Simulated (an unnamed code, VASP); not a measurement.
# One calculation of C41O, two programs

```
C O
1.0
     7.29465    0.00000    0.00000
    -3.33177    7.86203    0.00000
     0.00000    0.00000   23.58096
C O
41 1
Cartesian
  1.2689 1.3106 4.0000
  -0.3970 5.2416 4.0000
  4.9162 1.3106 4.0000
  3.2504 5.2416 4.0000
  0.7125 2.6204 4.0000
  -0.9534 6.5515 4.0000
  4.3598 2.6204 4.0000
  2.6940 6.5515 4.0000
  0.4360 3.2761 5.2325
  -1.2299 7.2071 5.2325
  4.0833 3.2761 5.2325
  2.4174 7.2071 5.2325
  1.5455 0.6549 5.2325
  -0.1204 4.5859 5.2325
  5.1928 0.6549 5.2325
  3.5269 4.5859 5.2325
  1.2651 1.3181 6.4645
  -0.4007 5.2492 6.4645
  4.9125 1.3181 6.4645
  3.2466 5.2492 6.4645
  0.7163 2.6129 6.4645
  -0.9496 6.5439 6.4645
  4.3636 2.6129 6.4645
  2.6977 6.5439 6.4645
  0.4304 3.2889 7.7020
  -1.2355 7.2199 7.7020
  4.0777 3.2889 7.7020
  2.4118 7.2199 7.7020
  1.5511 0.6421 7.7020
  -0.1148 4.5732 7.7020
  5.1984 0.6421 7.7020
  3.5325 4.5732 7.7020
  1.2324 1.3933 8.8310
  -0.4335 5.3243 8.8310
  4.8797 1.3933 8.8310
  3.2138 5.3243 8.8310
  0.7491 2.5377 8.8310
  -0.9168 6.4687 8.8310
  4.3964 2.5377 8.8310
  2.7305 6.4687 8.8310
  3.5514 2.3760 12.6810
  3.5514 2.3760 11.5310
```

Alike in both runs: task single point; functional PBE; dispersion D3(BJ); k mesh 4 × 4 × 1; occupations gaussian, width 0.05 eV; no spin polarisation.

```csv
,VASP,unnamed code
version,VASP 6.6.1,unnamed code
potentials or method,"VASP PAW PBE potentials, release 64 (C, O)","scalar-relativistic, plane waves, PAW"
plane-wave cutoff (eV),520,420
valence electrons in the cell,170,170
```

```csv
,VASP,unnamed code,unnamed code less VASP
gap on the k mesh at the Fermi level (eV),0.01,0.01,0.000
least direct gap on the mesh (eV),0.03,0.03,+0.004
rms of the force components (eV/Å),1.718,1.733,+0.0150
```

Noted on VASP's run: the standard files for N, O and F lose accuracy on very short bonds.

Time and hardware:

- unnamed code: 102 s of wall time on 4 threads of an Arm Neoverse N1, started by `dft run input.yaml --threads 4 --pin off --max-ram 12288MiB --backend cpu --events-out ev --progress --plain --runs-dir out`.

Each run was timed once on a shared host, so it is rough. A time includes anything else that the run computed. The unnamed code was a development build.
